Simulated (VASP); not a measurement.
# ZrS (Fm-3m) in VASP: further runs, part 2 of 2

VASP 6.6.1. Earlier steps stand in the parts before.

### 5 Single point, r2SCAN

This run uses another cell than the first one, of 17.49 Å³/atom.

Input file POSCAR:

```
ZrS
1.0
    0.0000000000      2.5956114100      2.5956114100
    2.5956114100      0.0000000000      2.5956114100
    2.5956114100      2.5956114100      0.0000000000
Zr S
1 1
Direct
    0.0000000000      0.0000000000      0.0000000000
    0.5000000000      0.5000000000      0.5000000000
```

Input file INCAR.step1:

```
SYSTEM = ZrS
  ALGO = Normal
  EDIFF = 1E-4
  ENCUT = 520
  GGA = PE
  ISMEAR = -1
  LASPH = .TRUE.
  LCHARG = .FALSE.
  LREAL = .FALSE.
  LWAVE = .TRUE.
  NBANDS = 16
  NELM = 80
  PREC = Accurate
  SIGMA = 0.1
```

Input file INCAR.step2:

```
SYSTEM = ZrS
  ALGO = Normal
  EDIFF = 1E-6
  ENCUT = 520
  ISIF = 2
  ISMEAR = -1
  ISTART = 1
  LASPH = .TRUE.
  LCHARG = .FALSE.
  LMIXTAU = .TRUE.
  LREAL = .FALSE.
  LWAVE = .FALSE.
  METAGGA = R2SCAN
  NBANDS = 16
  NELM = 80
  PREC = Accurate
  SIGMA = 0.1
```

Input file KPOINTS:

```
k-points
0
G
  11 11 11
  0 0 0
```

Potentials or basis: VASP PAW PBE potentials, release 64 (Zr_sv, S).

Command:

```bash
$ cat potpaw_PBE.64/Zr_sv/POTCAR potpaw_PBE.64/S/POTCAR > POTCAR
$ cp INCAR.step1 INCAR
$ mpirun -np 1 vasp_std > vasp.out
$ cp INCAR.step2 INCAR
$ mpirun -np 1 vasp_std > vasp.out
```

OUTCAR:

```text
SYSTEM = ZrS
   EDIFF = 1E-6
   ENCUT = 520
   ISIF = 2
   ISMEAR = -1
   ISTART = 1
   LASPH = .TRUE.
   LREAL = .FALSE.
   METAGGA = R2SCAN
   NELM = 80
   PREC = Accurate

 ion  position               nearest neighbor table
   1  0.000  0.000  0.000-   2 2.60   2 2.60   2 2.60   2 2.60   2 2.60   2 2.60
   2  0.500  0.500  0.500-   1 2.60   1 2.60   1 2.60   1 2.60   1 2.60   1 2.60

  LATTYP: Found a face centered cubic cell.
 ALAT       =     5.1912228200

  Lattice vectors:

 A1 = (   0.0000000000,   2.5956114100,   2.5956114100)
 A2 = (   2.5956114100,   0.0000000000,   2.5956114100)
 A3 = (   2.5956114100,   2.5956114100,   0.0000000000)

Analysis of symmetry for initial positions (statically):
=====================================================================
 Subroutine PRICEL returns:
 Original cell was already a primitive cell.

 Routine SETGRP: Setting up the symmetry group for a
 face centered cubic supercell.

 Subroutine GETGRP returns: Found 48 space group operations
 (whereof 48 operations were pure point group operations)
 out of a pool of 48 trial point group operations.

The static configuration has the point symmetry O_h .

Analysis of symmetry for dynamics (positions and initial velocities):
=====================================================================
 Subroutine PRICEL returns:
 Original cell was already a primitive cell.

 Routine SETGRP: Setting up the symmetry group for a
 face centered cubic supercell.

 Subroutine GETGRP returns: Found 48 space group operations
 (whereof 48 operations were pure point group operations)
 out of a pool of 48 trial point group operations.

The dynamic configuration has the point symmetry O_h .

 Subroutine INISYM returns: Found 48 space group operations
 (whereof 48 operations are pure point group operations),
 and found     1 'primitive' translations

----------------------------------------------------------------------------------------

                                     Primitive cell

  volume of cell :      34.9743

  direct lattice vectors                    reciprocal lattice vectors
     0.000000000  2.595611410  2.595611410    -0.192632841  0.192632841  0.192632841
     2.595611410  0.000000000  2.595611410     0.192632841 -0.192632841  0.192632841
     2.595611410  2.595611410  0.000000000     0.192632841  0.192632841 -0.192632841

  length of vectors
     3.670748859  3.670748859  3.670748859     0.333649868  0.333649868  0.333649868

  position of ions in fractional coordinates (direct lattice)
     0.000000000  0.000000000  0.000000000
     0.500000000  0.500000000  0.500000000

  ion indices of the primitive-cell ions
   primitive index   ion index
                 1           1
                 2           2

----------------------------------------------------------------------------------------

 KPOINTS: k-points

Automatic generation of k-mesh.
 Grid dimensions read from file:
 generate k-points for:   11   11   11

 Generating k-lattice:

  Cartesian coordinates                     Fractional coordinates (reciprocal lattice)
    -0.017512076  0.017512076  0.017512076     0.090909091  0.000000000  0.000000000
     0.017512076 -0.017512076  0.017512076     0.000000000  0.090909091  0.000000000
     0.017512076  0.017512076 -0.017512076     0.000000000  0.000000000  0.090909091

  Length of vectors
     0.030331806  0.030331806  0.030331806

  Shift w.r.t. Gamma in fractional coordinates (k-lattice)
     0.000000000  0.000000000  0.000000000

 Subroutine IBZKPT returns following result:
 ===========================================

 Found     56 irreducible k-points:

 Following reciprocal coordinates:
            Coordinates               Weight
  0.000000  0.000000  0.000000      1.000000
  0.090909  0.000000  0.000000      8.000000
  0.181818  0.000000  0.000000      8.000000
  0.272727  0.000000  0.000000      8.000000
  0.363636  0.000000  0.000000      8.000000
  0.454545  0.000000  0.000000      8.000000
[... 16 lines left out ...]
 -0.272727  0.181818  0.000000     24.000000
 -0.181818  0.181818  0.000000     12.000000
 [... further k-points ...]
   k-points           NKPTS =     56   k-points in BZ     NKDIM =     56   number of bands    NBANDS=     16
   number of dos      NEDOS =    301   number of ions     NIONS =      2
   total plane-waves  NPLWV =  21952
   dimension x,y,z NGX =    28 NGY =   28 NGZ =   28
   dimension x,y,z NGXF=    56 NGYF=   56 NGZF=   56
   ions per type =               1   1
   NGX,Y,Z   is equivalent  to a cutoff of  12.68, 12.68, 12.68 a.u.
   NGXF,Y,Z  is equivalent  to a cutoff of  25.36, 25.36, 25.36 a.u.
 SYSTEM =  ZrS
   PREC   = accura    normal or accurate (medium, high low for compatibility)
   ISTART =      1    job   : 0-new  1-cont  2-samecut
   ICHARG =      0    charge: 1-file 2-atom 10-const
   ISPIN  =      1    spin polarized calculation?
   LNONCOLLINEAR =      F non collinear calculations
   LSORBIT =      F    spin-orbit coupling
   LASPH  =      T    aspherical Exc in radial PAW
   ENCUT  =  520.0 eV  38.22 Ry    6.18 a.u.   6.83  6.83  6.83*2*pi/ulx,y,z
   NELM   =     80;   NELMIN=  2; NELMDL=  0     # of ELM steps
   EDIFF  = 0.1E-05   stopping-criterion for ELM
   LREAL  =      F    real-space projection
   EDIFFG = 0.1E-04   stopping-criterion for IOM
   NSW    =      0    number of steps for IOM
   IBRION =     -1    ionic relax: 0-MD 1-quasi-New 2-CG
   NFREE  =      0    steps in history (QN), initial steepest desc. (CG)
   ISIF   =      2    stress and relaxation
   ISYM   =      2    0-nonsym 1-usesym 2-fastsym
   POTIM  = 0.5000    time-step for ionic-motion
   TEBEG  =    0.0;   TEEND  =   0.0 temperature during run
   PSTRESS=    0.0 pullay stress
   NELECT =      18.0000    total number of electrons
   NUPDOWN=      -1.0000    fix difference up-down
   EMIN   =  10.00;   EMAX   =-10.00  energy-range for DOS
   EFERMI =   0.00;   METHOD = LEGACY
   ISMEAR =    -1;   SIGMA  =   0.10  broadening in eV -4-tet -1-fermi 0-gaus
   EFERMI_NEDOS =   21; number of points for ismear=-14 and -15
   IALGO  =     38    algorithm
   IMIX   =      4    mixing-type and parameters
     AMIX     =   0.40;   BMIX     =  1.00
     AMIX_MAG =   1.60;   BMIX_MAG =  1.00
  volume/ion in A,a.u.               =      17.49       118.01
  Fermi-wavevector in a.u.,A,eV,Ry     =   1.311946  2.479219 23.418383  1.721203
  Thomas-Fermi vector in A             =   2.442372
   LORBIT       =      0    0 simple, 1 ext, 2 COOP (PROOUT), +10 PAW based schemes
   METAGGA = R2SCAN    functional components
   LHFCALC =     F    Hartree Fock is set to
   AEXX    =    0.0000 exact exchange contribution
   IVDW    =     0    specifies the selected vdW correction
   LEPSILON=     F    determine dielectric tensor
   LRPA    =     F    only Hartree local field effects (RPA)
 non-spin polarized calculation
  energy-cutoff  :      520.00
  volume of cell :       34.97
 maximum number of plane-waves:       954
   NGX = 13   NGY = 13   NGZ = 13

 number of electron      17.9999999 magnetization

 Free energy of the ion-electron system (eV)
  ---------------------------------------------------
  ext. energy  EPLUGINS =         0.00000000
  ---------------------------------------------------
  free energy    TOTEN  =       -33.89213946 eV

  energy without entropy =      -33.84465410  energy(sigma->0) =      -33.86839678

 E-fermi :  11.3673     XC(G=0): -12.1455

 val. band max:       11.3304361001   @ k =   0.2727   0.1818   0.0909
 cond. band min:      11.3743392645   @ k =  -0.4545   0.1818   0.0000
 fundamental gap:      0.0439031644
 Fermi energy:        11.3672714413

 k-point     1 :       0.0000    0.0000    0.0000
  band No.  band energies     occupation
      1     -40.4292      2.00000
      2     -17.7127      2.00000
      3     -17.7127      2.00000
      4     -17.7127      2.00000
      5      -5.5995      2.00000
      6       7.3645      2.00000
[... 8 lines left out ...]
     15      19.0743      0.00000
     16      24.1755      0.00000
[... 419 lines left out ...]
 k-point    24 :      -0.1818    0.1818    0.0000
  band No.  band energies     occupation
      1     -40.4075      2.00000
      2     -17.9414      2.00000
      3     -17.7922      2.00000
      4     -17.7260      2.00000
      5      -4.6470      2.00000
      6       4.1576      2.00000
[... 8 lines left out ...]
     15      19.9625      0.00000
     16      20.3380      0.00000

 [... further k-points ...]

------------------------ aborting loop because EDIFF is reached ----------------------------------------

  FORCE on cell =-STRESS in cart. coord.  units (eV):
  Direction    XX          YY          ZZ          XY          YZ          ZX
  --------------------------------------------------------------------------------------
  -------------------------------------------------------------------------------------
  Total        0.6498377      0.6498377      0.6498377      0.0000000      0.0000000      0.0000000
  in kB       29.7691521     29.7691521     29.7691521      0.0000000      0.0000000      0.0000000
  external PRESSURE =      29.7691521 kB  Pullay stress =       0.0000000 kB

 VOLUME and BASIS-vectors are now :
 -----------------------------------------------------------------------------
  energy-cutoff  :      520.00
  volume of cell :       34.97
      direct lattice vectors                 reciprocal lattice vectors
     0.000000000  2.595611410  2.595611410    -0.192632841  0.192632841  0.192632841
     2.595611410  0.000000000  2.595611410     0.192632841 -0.192632841  0.192632841
     2.595611410  2.595611410  0.000000000     0.192632841  0.192632841 -0.192632841

 POSITION                                       TOTAL-FORCE (eV/Angst)
 -----------------------------------------------------------------------------------
      0.00000      0.00000      0.00000         0.000000      0.000000      0.000000
      2.59561      2.59561      2.59561         0.000000      0.000000     -0.000000
 -----------------------------------------------------------------------------------
    total drift:                                0.000000      0.000000      0.000000

  FREE ENERGIE OF THE ION-ELECTRON SYSTEM (eV)
  ---------------------------------------------------
  free  energy   TOTEN  =       -33.8921394602 eV

  energy  without entropy=      -33.8446540986  energy(sigma->0) =      -33.86839678
```

It took 2.3 min on 1 thread of Intel Xeon 8259CL, shared host; peak memory 0.18 GiB.

Results:

- Free energy: -33.8921 eV
- Pressure: 3.0 GPa
- Band gap on the k mesh: zero (bands 9 and 10 overlap by 2.91 eV)

Caveat: the PAW data sets were made with another functional, which shifts forces and pressure a little.

### 6 Summary

```tsv
cell	k mesh	gap on the mesh (eV)	pressure (GPa)
a = 3.696 Å, angles 60.0°, 2 atoms	10 × 10 × 10	none	-0.1
a = 3.620 Å, angles 60.0°, 2 atoms	11 × 11 × 11	none	9.9
a = 3.646 Å, angles 60.0°, 2 atoms	11 × 11 × 11	none	6.3
a = 3.671 Å, angles 60.0°, 2 atoms	11 × 11 × 11	none	3.0
```

Alike in all rows: task single point; level r2SCAN; potentials or basis VASP PAW PBE potentials, release 64 (Zr_sv, S); no spin polarisation; cutoff (eV) 520; smearing fermi-dirac 0.1 eV.

Caveats: the PAW data sets were made with another functional, which shifts forces and pressure a little; the cell stands under pressure (at least some runs).

Total energies depend on the potentials used, so only differences within one code and one set of settings carry meaning.

The gap in the log of VASP goes by the Fermi energy; the results here count the filled bands.